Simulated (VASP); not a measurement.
Runs of VASP 6.6.1 on NbH2. The structure is that of space group R-3m (No. 166), or close to it. The cells are those of the table. 

```tsv
cell	further INCAR settings	gap on the mesh (eV)	pressure (GPa)	largest force (eV/Å)
a = 3.029 Å, angles 68.1°, 3 atoms	ALGO = Fast; EDIFF = 1e-06; NBANDS = 14	none	8.0	1.85
a = 3.337 Å, angles 54.7°, 3 atoms	ALGO = Fast; EDIFF = 1e-06; NBANDS = 14	none	3.2	0.55
a = 3.078 Å, angles 65.4°, 3 atoms	ALGO = Fast; EDIFF = 1e-06; NBANDS = 14	none	(a)	1.02
a = 3.418 Å, angles 52.2°, 3 atoms	ALGO = Fast; EDIFF = 1e-07; NBANDS = 14	none	7.6	0.73
```

Alike in all rows: task single point; level PBEsol; potentials or basis VASP PAW PBE potentials, release 64 (Nb_sv, H); no spin polarisation; k mesh 16 × 16 × 16; cutoff (eV) 520; smearing gaussian 0.15 eV.

Q: Estimate the missing entries.

A: (a) 3.4.

Caveats: the cell stands under pressure; the PAW data sets were made with another functional, which shifts forces and pressure a little; an odd number of electrons without spin polarisation forces a metal; a magnetic or distorted state may lie lower.

A k mesh can miss the band edges, and the runs leave out spin-orbit coupling on Nb.

A gap of «none» marks levels without a gap at the run's occupations.

Timing: 4 timed runs behind this (PBEsol single point; inputs of 3 atoms) needed 3.5 to 7.8 min of wall time each, on one MPI rank of virtual AMD Turin. Launch command: `mpirun -np 1 vasp_std > vasp.out`. The hosts were shared, so the times are rough.
